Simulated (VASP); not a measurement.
# Se (P1) in VASP: single point with pbe exchange, pbesol correlation

Aim: the single point of Se with pbe exchange, pbesol correlation.

Program: VASP 6.6.1. These are calculated values, not measurements. Logs are shortened: lines on timing, memory, paths and dates and some standing lists are left out, and cuts for length are marked.

**1. The cell of the first run**

The typed cell holds 3 atoms: a = 4.366 Å, b = 4.366 Å, c = 4.954 Å, α = 90.00°, β = 90.00°, γ = 120.00°.

**2. Single point, pbe exchange, pbesol correlation (atoms moved at random)**

Input file INCAR:

```
  PREC = Accurate
  ENCUT = 500
  EDIFF = 1E-6
  ISMEAR = 0
  SIGMA = 0.01
  LREAL = F
  LASPH = T
  NELM = 120
  ALGO = Normal
  ISIF = 2
  LWAVE = F
  LCHARG = F
  GGA = LIBXC
  LIBXC1 = GGA_X_PBE
  LIBXC2 = GGA_C_PBE_SOL
  NBANDS = 16
  GGA_COMPAT = F
```

Input file KPOINTS:

```
regular mesh
0
Gamma
  7 7 6
```

Input file POSCAR:

```
Se
1.0
    4.3662000000      0.0000000000      0.0000000000
   -2.1831000000      3.7812401180      0.0000000000
    0.0000000000      0.0000000000      4.9536000000
Se
3
Direct
    0.7838560000      0.7670990000      0.0208900000
    0.0303990000      0.2187370000      0.6482350000
    0.2062290000     -0.0113930000      0.3434140000
```

Potentials or basis: VASP PAW PBE potentials, release 64 (Se).

On the command line:

```sh
$ cat potpaw_PBE.64/Se/POTCAR > POTCAR
$ mpirun -np 1 vasp_std > vasp.out
```

OUTCAR:

```text
PREC = Accurate
   ENCUT = 500
   EDIFF = 1E-6
   ISMEAR = 0
   LREAL = F
   LASPH = T
   NELM = 120
   ISIF = 2
   GGA = LIBXC

 ion  position               nearest neighbor table
   1  0.784  0.767  0.021-   3 2.26   2 2.52
   2  0.030  0.219  0.648-   3 2.16   1 2.52
   3  0.206  0.989  0.343-   2 2.16   1 2.26

  LATTYP: Found a hexagonal cell.
 ALAT       =     4.3662000000
 C/A-ratio  =     1.1345334616

  Lattice vectors:

 A1 = (   4.3662000000,   0.0000000000,   0.0000000000)
 A2 = (  -2.1831000000,   3.7812401180,   0.0000000000)
 A3 = (   0.0000000000,   0.0000000000,   4.9536000000)

Analysis of symmetry for initial positions (statically):
=====================================================================
 Subroutine PRICEL returns:
 Original cell was already a primitive cell.

 Routine SETGRP: Setting up the symmetry group for a
 hexagonal supercell.

 Subroutine GETGRP returns: Found  1 space group operations
 (whereof  1 operations were pure point group operations)
 out of a pool of 24 trial point group operations.

The static configuration has the point symmetry C_1 .

Analysis of symmetry for dynamics (positions and initial velocities):
=====================================================================
 Subroutine PRICEL returns:
 Original cell was already a primitive cell.

 Routine SETGRP: Setting up the symmetry group for a
 hexagonal supercell.

 Subroutine GETGRP returns: Found  1 space group operations
 (whereof  1 operations were pure point group operations)
 out of a pool of 24 trial point group operations.

The dynamic configuration has the point symmetry C_1 .

 Subroutine INISYM returns: Found  1 space group operations
 (whereof  1 operations are pure point group operations),
 and found     1 'primitive' translations

----------------------------------------------------------------------------------------

                                     Primitive cell

  volume of cell :      81.7822

  direct lattice vectors                    reciprocal lattice vectors
     4.366200000  0.000000000  0.000000000     0.229032110  0.132231751  0.000000000
    -2.183100000  3.781240118  0.000000000     0.000000000  0.264463501  0.000000000
     0.000000000  0.000000000  4.953600000     0.000000000  0.000000000  0.201873385

  length of vectors
     4.366200000  4.366200000  4.953600000     0.264463501  0.264463501  0.201873385

  position of ions in fractional coordinates (direct lattice)
     0.783856000  0.767099000  0.020890000
     0.030399000  0.218737000  0.648235000
     0.206229000  0.988607000  0.343414000

  ion indices of the primitive-cell ions
   primitive index   ion index
                 1           1
                 2           2
                 3           3

----------------------------------------------------------------------------------------

 KPOINTS: regular mesh

Automatic generation of k-mesh.
 Grid dimensions read from file:
 generate k-points for:    7    7    6

 Generating k-lattice:

  Cartesian coordinates                     Fractional coordinates (reciprocal lattice)
     0.032718873  0.018890250  0.000000000     0.142857143  0.000000000  0.000000000
     0.000000000  0.037780500  0.000000000     0.000000000  0.142857143  0.000000000
     0.000000000  0.000000000  0.033645564     0.000000000  0.000000000  0.166666667

  Length of vectors
     0.037780500  0.037780500  0.033645564

  Shift w.r.t. Gamma in fractional coordinates (k-lattice)
     0.000000000  0.000000000  0.000000000

 Subroutine IBZKPT returns following result:
 ===========================================

 Found    148 irreducible k-points:

 Following reciprocal coordinates:
            Coordinates               Weight
  0.000000  0.000000  0.000000      1.000000
  0.142857  0.000000  0.000000      2.000000
  0.000000  0.142857  0.000000      2.000000
 -0.142857  0.142857  0.000000      2.000000
  0.285714 -0.000000  0.000000      2.000000
  0.000000  0.285714  0.000000      2.000000
[... 16 lines left out ...]
  0.285714  0.285714  0.000000      2.000000
 -0.285714 -0.428571  0.000000      2.000000
 [... further k-points ...]
   k-points           NKPTS =    148   k-points in BZ     NKDIM =    148   number of bands    NBANDS=     16
   number of dos      NEDOS =    301   number of ions     NIONS =      3
   total plane-waves  NPLWV =  36864
   dimension x,y,z NGX =    32 NGY =   32 NGZ =   36
   dimension x,y,z NGXF=    64 NGYF=   64 NGZF=   72
   ions per type =               3
   NGX,Y,Z   is equivalent  to a cutoff of  12.18, 12.18, 12.08 a.u.
   NGXF,Y,Z  is equivalent  to a cutoff of  24.37, 24.37, 24.16 a.u.
 SYSTEM =  unknown system
   PREC   = accura    normal or accurate (medium, high low for compatibility)
   ISTART =      0    job   : 0-new  1-cont  2-samecut
   ICHARG =      2    charge: 1-file 2-atom 10-const
   ISPIN  =      1    spin polarized calculation?
   LNONCOLLINEAR =      F non collinear calculations
   LSORBIT =      F    spin-orbit coupling
   LASPH  =      T    aspherical Exc in radial PAW
   ENCUT  =  500.0 eV  36.75 Ry    6.06 a.u.   7.96  7.96  9.03*2*pi/ulx,y,z
   NELM   =    120;   NELMIN=  2; NELMDL= -5     # of ELM steps
   EDIFF  = 0.1E-05   stopping-criterion for ELM
   LREAL  =      F    real-space projection
   EDIFFG = 0.1E-04   stopping-criterion for IOM
   NSW    =      0    number of steps for IOM
   IBRION =     -1    ionic relax: 0-MD 1-quasi-New 2-CG
   NFREE  =      0    steps in history (QN), initial steepest desc. (CG)
   ISIF   =      2    stress and relaxation
   ISYM   =      2    0-nonsym 1-usesym 2-fastsym
   POTIM  = 0.5000    time-step for ionic-motion
   TEBEG  =    0.0;   TEEND  =   0.0 temperature during run
   PSTRESS=    0.0 pullay stress
   NELECT =      18.0000    total number of electrons
   NUPDOWN=      -1.0000    fix difference up-down
   EMIN   =  10.00;   EMAX   =-10.00  energy-range for DOS
   EFERMI =   0.00;   METHOD = LEGACY
   ISMEAR =     0;   SIGMA  =   0.01  broadening in eV -4-tet -1-fermi 0-gaus
   EFERMI_NEDOS =   21; number of points for ismear=-14 and -15
   IALGO  =     38    algorithm
   IMIX   =      4    mixing-type and parameters
     AMIX     =   0.40;   BMIX     =  1.00
     AMIX_MAG =   1.60;   BMIX_MAG =  1.00
  volume/ion in A,a.u.               =      27.26       183.96
  Fermi-wavevector in a.u.,A,eV,Ry     =   0.988430  1.867862 13.292817  0.976995
  Thomas-Fermi vector in A             =   2.119956
   LORBIT       =      0    0 simple, 1 ext, 2 COOP (PROOUT), +10 PAW based schemes
   GGA     = LIBXC    functional components
   LHFCALC =     F    Hartree Fock is set to
   AEXX    =    0.0000 exact exchange contribution
   IVDW    =     0    specifies the selected vdW correction
   LEPSILON=     F    determine dielectric tensor
   LRPA    =     F    only Hartree local field effects (RPA)
 non-spin polarized calculation
 Gauss-broadening in eV      SIGMA  =   0.01
  energy-cutoff  :      500.00
  volume of cell :       81.78
 maximum number of plane-waves:      2094
   NGX = 15   NGY = 15   NGZ = 19

 number of electron      17.9999996 magnetization

 Free energy of the ion-electron system (eV)
  ---------------------------------------------------
  ext. energy  EPLUGINS =         0.00000000
  ---------------------------------------------------
  free energy    TOTEN  =        -9.90909433 eV

  energy without entropy =       -9.90909433  energy(sigma->0) =       -9.90909433

 E-fermi :   3.0301     XC(G=0):  -8.8142

 val. band max:        2.9186139764   @ k =  -0.1429  -0.4286   0.5000
 cond. band min:       3.2135599261   @ k =   0.0000   0.0000   0.5000
 fundamental gap:      0.2949459497
 Fermi energy:         3.0300797669

 k-point     1 :       0.0000    0.0000    0.0000
  band No.  band energies     occupation
      1     -13.8425      2.00000
      2      -9.7476      2.00000
      3      -8.6431      2.00000
      4      -1.6219      2.00000
      5      -1.5327      2.00000
      6      -0.9571      2.00000
[... 8 lines left out ...]
     15       9.3709      0.00000
     16      10.9695      0.00000

 k-point     2 :       0.1429    0.0000    0.0000
  band No.  band energies     occupation
      1     -13.7805      2.00000
      2      -9.7603      2.00000
      3      -8.6771      2.00000
      4      -2.0701      2.00000
      5      -1.7078      2.00000
      6      -0.9073      2.00000
[... 8 lines left out ...]
     15       9.6690      0.00000
     16      10.9805      0.00000

 k-point     3 :       0.0000    0.1429    0.0000
  band No.  band energies     occupation
      1     -13.7783      2.00000
      2      -9.7971      2.00000
      3      -8.6352      2.00000
      4      -2.0551      2.00000
      5      -1.5584      2.00000
      6      -1.1449      2.00000
[... 8 lines left out ...]
     15       9.6856      0.00000
     16      10.8846      0.00000

 k-point     4 :      -0.1429    0.1429    0.0000
  band No.  band energies     occupation
      1     -13.7791      2.00000
      2      -9.7450      2.00000
      3      -8.7040      2.00000
      4      -2.1313      2.00000
      5      -1.6470      2.00000
      6      -0.9265      2.00000
[... 8 lines left out ...]
     15       9.7563      0.00000
     16      11.0542      0.00000

 k-point     5 :       0.2857   -0.0000    0.0000
  band No.  band energies     occupation
      1     -13.6313      2.00000
      2      -9.8060      2.00000
      3      -8.7600      2.00000
      4      -2.5882      2.00000
      5      -2.0129      2.00000
      6      -0.9601      2.00000
[... 8 lines left out ...]
     15      10.6723      0.00000
     16      11.5929      0.00000

 k-point     6 :       0.0000    0.2857    0.0000
  band No.  band energies     occupation
      1     -13.6225      2.00000
      2      -9.9309      2.00000
      3      -8.6151      2.00000
      4      -2.5535      2.00000
      5      -1.9688      2.00000
      6      -1.0338      2.00000
[... 8 lines left out ...]
     15      10.7913      0.00000
     16      11.1865      0.00000

 k-point     7 :      -0.2857    0.2857    0.0000
  band No.  band energies     occupation
      1     -13.6261      2.00000
      2      -9.7485      2.00000
      3      -8.8577      2.00000
      4      -2.6170      2.00000
      5      -1.9653      2.00000
      6      -1.0712      2.00000
[... 8 lines left out ...]
     15      10.6760      0.00000
     16      11.8098      0.00000

 k-point     8 :       0.4286    0.0000    0.0000
  band No.  band energies     occupation
      1     -13.4995      2.00000
      2      -9.8662      2.00000
      3      -8.8286      2.00000
      4      -2.8062      2.00000
      5      -2.2117      2.00000
      6      -0.9312      2.00000
[... 8 lines left out ...]
     15      11.7553      0.00000
     16      12.4883      0.00000

 k-point     9 :       0.0000    0.4286    0.0000
  band No.  band energies     occupation
      1     -13.4835      2.00000
      2     -10.0639      2.00000
      3      -8.5964      2.00000
      4      -2.8442      2.00000
      5      -2.1156      2.00000
      6      -0.9006      2.00000
[... 8 lines left out ...]
     15      11.7245      0.00000
     16      12.4823      0.00000
[... 172 lines left out ...]
 k-point    19 :       0.4286   -0.1429    0.0000
  band No.  band energies     occupation
      1     -13.5295      2.00000
      2      -9.7945      2.00000
      3      -8.8902      2.00000
      4      -2.6889      2.00000
      5      -2.3904      2.00000
      6      -0.5512      2.00000
[... 8 lines left out ...]
     15      11.0837      0.00000
     16      12.2150      0.00000

 k-point    20 :       0.4286    0.1429    0.0000
  band No.  band energies     occupation
      1     -13.4596      2.00000
      2      -9.8801      2.00000
      3      -8.8619      2.00000
      4      -2.7967      2.00000
      5      -2.3517      2.00000
      6      -0.7892      2.00000
[... 8 lines left out ...]
     15      11.5316      0.00000
     16      12.3428      0.00000

 k-point    21 :      -0.1429   -0.4286    0.0000
  band No.  band energies     occupation
      1     -13.4462      2.00000
      2     -10.0476      2.00000
      3      -8.6677      2.00000
      4      -2.8476      2.00000
      5      -2.2341      2.00000
      6      -0.8264      2.00000
[... 8 lines left out ...]
     15      11.5575      0.00000
     16      12.3013      0.00000

 k-point    22 :       0.4286    0.4286    0.0000
  band No.  band energies     occupation
      1     -13.4524      2.00000
      2      -9.8025      2.00000
      3      -8.9921      2.00000
      4      -2.7327      2.00000
      5      -2.4118      2.00000
      6      -0.9692      2.00000
[... 8 lines left out ...]
     15      11.4297      0.00000
     16      12.5106      0.00000

 k-point    23 :       0.2857    0.2857    0.0000
  band No.  band energies     occupation
      1     -13.4364      2.00000
      2      -9.9537      2.00000
      3      -8.8021      2.00000
      4      -2.7814      2.00000
      5      -2.3759      2.00000
      6      -0.8188      2.00000
[... 8 lines left out ...]
     15      11.0688      0.00000
     16      11.9168      0.00000

 k-point    24 :      -0.2857   -0.4286    0.0000
  band No.  band energies     occupation
      1     -13.4331      2.00000
      2      -9.9280      2.00000
      3      -8.8511      2.00000
      4      -2.7415      2.00000
      5      -2.4336      2.00000
      6      -0.8147      2.00000
[... 8 lines left out ...]
     15      11.1345      0.00000
     16      11.9069      0.00000

 [... further k-points ...]

------------------------ aborting loop because EDIFF is reached ----------------------------------------

  FORCE on cell =-STRESS in cart. coord.  units (eV):
  Direction    XX          YY          ZZ          XY          YZ          ZX
  --------------------------------------------------------------------------------------
  -------------------------------------------------------------------------------------
  Total        4.9788482      2.5706747      6.3240591     -0.8311234      3.4238446     -1.4120302
  in kB       97.5395283     50.3615269    123.8932606    -16.2823566     67.0757916    -27.6627746
  external PRESSURE =      90.5981053 kB  Pullay stress =       0.0000000 kB

 VOLUME and BASIS-vectors are now :
 -----------------------------------------------------------------------------
  energy-cutoff  :      500.00
  volume of cell :       81.78
      direct lattice vectors                 reciprocal lattice vectors
     4.366200000  0.000000000  0.000000000     0.229032110  0.132231751  0.000000000
    -2.183100000  3.781240118  0.000000000     0.000000000  0.264463501  0.000000000
     0.000000000  0.000000000  4.953600000     0.000000000  0.000000000  0.201873385

 POSITION                                       TOTAL-FORCE (eV/Angst)
 -----------------------------------------------------------------------------------
      1.74782      2.90059      0.10348        -0.999240     -0.787545     -1.438426
     -0.34480      0.82710      3.21110        -2.028562      1.394205      2.603899
     -1.25779      3.73816      1.70114         3.027802     -0.606660     -1.165473
 -----------------------------------------------------------------------------------
    total drift:                                0.000157      0.000140      0.000124

  FREE ENERGIE OF THE ION-ELECTRON SYSTEM (eV)
  ---------------------------------------------------
  free  energy   TOTEN  =        -9.9090943278 eV

  energy  without entropy=       -9.9090943278  energy(sigma->0) =       -9.90909433
```

Wall time 62 s (1 thread of AMD EPYC 9R45 (Zen 5), shared host); peak memory 0.24 GiB.

Results:

| Property | Result |
| --- | --- |
| Free energy | -9.9091 eV |
| Pressure | 9.1 GPa |
| Largest force | 3.583 eV/Å |
| Band gap on the k mesh | 0.29 eV (least direct gap 0.67 eV) |

Forces in eV/Å, atoms in the order of the input:
```
Se  -0.999 -0.788 -1.438
Se  -2.029  1.394  2.604
Se   3.028 -0.607 -1.165
```

Stress tensor (GPa, compression positive):
```
 9.75 -1.63 -2.77
-1.63  5.04  6.71
-2.77  6.71 12.39
```

Levels at points of the mesh, in eV from the valence-band top:
```csv
k point,band 5,band 6,band 7,band 8,band 9,band 10,band 11,band 12,band 13,band 14
"(0.00, 0.00, 0.00)",-4.45,-3.88,-2.82,-2.20,-0.66,1.16,2.11,2.85,5.67,5.84
"(0.00, 0.00, 0.50)",-4.01,-3.72,-1.88,-1.83,-1.47,0.29,1.49,1.93,5.91,7.18
```

Caveat: the cell differs from its parent crystal (atoms moved at random); the stress differs along the axes, from 5 to 12 GPa; the PAW data sets were made with another functional, which shifts forces and pressure a little. A k mesh can miss the band edges.
